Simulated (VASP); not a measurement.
Input of a VASP 6.6.1 run:

The input INCAR:

```
PREC = Accurate
ENCUT = 500
EDIFF = 1E-7
ISMEAR = 1
SIGMA = 0.2
LREAL = F
LASPH = T
NELM = 120
ALGO = Normal
ISIF = 4
LWAVE = F
LCHARG = F
GGA = PE
IVDW = 12
IBRION = 2
NSW = 50
EDIFFG = -0.01
GGA_COMPAT = F
NELMIN = 4
```

KPOINTS

```
Automatic mesh
0
Gamma
  15 15 8
```

File POSCAR:

```
TiTe2
1.0
    3.7837209827      0.0000000000      0.0000000000
   -1.8918604914      3.2767984919      0.0000000000
    0.0000000000      0.0000000000      6.6428288959
Ti Te
1 2
Direct
    0.0000000000      0.0000000000      0.0000000000
    0.6666666667      0.3333333333      0.2624399866
    0.3333333333      0.6666666667      0.7375600134
```

Potentials or basis: VASP PAW PBE potentials, release 64 (Ti_sv, Te).

Launch:

```console
$ cat potpaw_PBE.64/Ti_sv/POTCAR potpaw_PBE.64/Te/POTCAR > POTCAR
$ mpirun -np 1 vasp_std > vasp.out
```

(1) Predict the dispersion energy per atom.

(2) What does it give for the band gap on the k mesh?

Results:

(1) -0.479 eV.

(2) zero (bands 12 and 13 overlap by 0.66 eV).

Caveat: spin-orbit coupling is left out, which moves the levels of the heavy elements.

Time and hardware: the PBE+D3(BJ) cell relaxation behind this (3 atoms in its input) needed 15 min on one MPI rank of virtual AMD Turin. The host was shared with other jobs.
